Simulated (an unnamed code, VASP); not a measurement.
One calculation of Te3WCl2, two programs

```
CELL_PARAMETERS angstrom
5.77479 0.00000 0.00000
0.00000 5.77479 0.00000
0.00000 0.00000 8.31996
ATOMIC_POSITIONS crystal
Te 0.50000 0.00000 0.50000
Te 0.00000 0.50000 0.50000
Te 0.50000 0.50000 0.50000
W 0.00000 0.00000 0.50000
Cl 0.00000 0.00000 0.77525
Cl 0.00000 0.00000 0.22475
```

Alike in both runs: functional PBE; k mesh 4 × 4 × 2; occupations gaussian, width 0.1 eV; no spin polarisation.

The unnamed code relaxed the structure, and its values are those at the end. VASP's run is a single point on that final structure, the one shown.

|  | VASP | unnamed code |
| --- | --- | --- |
| version | VASP 6.6.1 | unnamed code |
| potentials or method | VASP PAW PBE potentials, release 64 (Te, W_sv, Cl) | scalar-relativistic, plane waves, PAW |
| plane-wave cutoff (eV) | 520 | 420 |
| valence electrons in the cell | 46 | 76 |

The unnamed code gave:

| Item | Value |
| --- | --- |
| gap on the k mesh at the Fermi level (eV) | none |
| pressure (GPa) | 0.3 |
| rms of the force components (eV/Å) | 0.004 |

Task: What did VASP give for the same quantities?

Result: gap on the k mesh at the Fermi level (eV): none; pressure (GPa): 0.3; rms of the force components (eV/Å): 0.002.

A gap of «none» marks a metal or a gap that the smearing closes. VASP's potentials hold 46 valence electrons a cell and the unnamed code's 76, so a difference there can come from the potentials and not from the codes.

The k mesh is coarse, so the values compare programs but aren't converged. Neither program's run includes spin-orbit coupling.

Run times:

- unnamed code: 32 s of wall time on 1 thread of an Intel Xeon 6975P-C (Granite Rapids), started by `dft run input.yaml --threads 1 --pin off --max-ram 2560MiB --backend cpu --events-out ev --progress --plain --runs-dir out`.

Each time is that of a single run on a shared host, so it is rough. The unnamed code's time covers its whole relaxation, of 7 steps. The unnamed code was a development build.
